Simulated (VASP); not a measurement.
A run of VASP 6.6.1 is set up as follows.

The input INCAR:

```
ALGO = Normal ; EDIFF = 1E-6
ENCUT = 420 ; GGA = PE
GGA_COMPAT = False ; ISIF = 2
ISMEAR = -1 ; IVDW = 12
LASPH = True ; LCHARG = False
LREAL = Auto ; LWAVE = False
NBANDS = 78 ; NELM = 120
NELMDL = -8 ; PREC = Accurate
SIGMA = 0.02
```

Contents of KPOINTS:

```
k-points
0
Gamma
  1 1 1
```

Contents of POSCAR:

```
Si20BH8Cl3
1.0
    7.6791800000      0.0000000000      0.0000000000
    0.0000000000      7.6791800000      0.0000000000
    0.0000000000      0.0000000000     21.2555000000
H Si B Cl
8 20 1 3
Direct
    0.4093926695      0.0000000000      0.0470466468
    0.0906086327      0.0000000000      0.0470466468
    0.9093939718      0.0000000000      0.0470466468
    0.5906099349      0.0000000000      0.0470466468
    0.4093926695      0.5000013022      0.0470466468
    0.0906086327      0.5000013022      0.0470466468
    0.9093939718      0.5000013022      0.0470466468
    0.5906099349      0.5000013022      0.0470466468
    0.2500006511      0.0000000000      0.0877655195
    0.7500019533      0.0000000000      0.0877655195
    0.2500006511      0.5000013022      0.0877655195
    0.7500019533      0.5000013022      0.0877655195
    0.2499485622      0.2497271844      0.1469596105
    0.7500410200      0.2498183400      0.1469925431
    0.2500397178      0.7541690649      0.1590553033
    0.7499759089      0.7541299983      0.1590223707
    0.0000000000      0.2549621184      0.2061819294
    0.5000013022      0.2549490961      0.2062289760
   -0.0000390667      0.7517469313      0.2224741832
    0.5000403689      0.7517599535      0.2225165251
   -0.0001172000      0.0143114239      0.2726776599
    0.5000924578      0.0142853794      0.2727858672
   -0.0000260444      0.4988683688      0.2762108631
    0.5000664133      0.4987511687      0.2762390911
    0.2498574067      0.0844100542      0.3240902355
    0.7500931089      0.0846704987      0.3242643081
    0.2499094955      0.3747926211      0.3021194514
    0.7501582200      0.3747926211      0.3024346640
   -0.0042973338      0.7461864418      0.4555150432
   -0.1150122800      0.9434601090      0.4662699066
   -0.1191012582      0.5502149969      0.4661758133
    0.2221070479      0.7436210637      0.4666227565
```

Potentials or basis: VASP PAW PBE potentials, release 64 (H, Si, B, Cl).

Run with:

```console
$ cat potpaw_PBE.64/H/POTCAR potpaw_PBE.64/Si/POTCAR potpaw_PBE.64/B/POTCAR potpaw_PBE.64/Cl/POTCAR > POTCAR
$ mpirun -np 1 vasp_gam > vasp.out
```

(1) What does it give for the dispersion energy per atom?

(2) Estimate the band gap on the k mesh.

## Answers

(1) -0.176 eV.

(2) 0.64 eV.

Caveat: the k points lie up to 0.82 Å⁻¹ apart, too coarse for converged energies, forces and pressures; there is no dipole correction, which matters where the two faces differ.

The PBE+D3(BJ) single point behind this (32 atoms in its input) needed 4.3 min on one MPI rank of Intel Xeon (Emerald Rapids). The host was shared with other jobs.
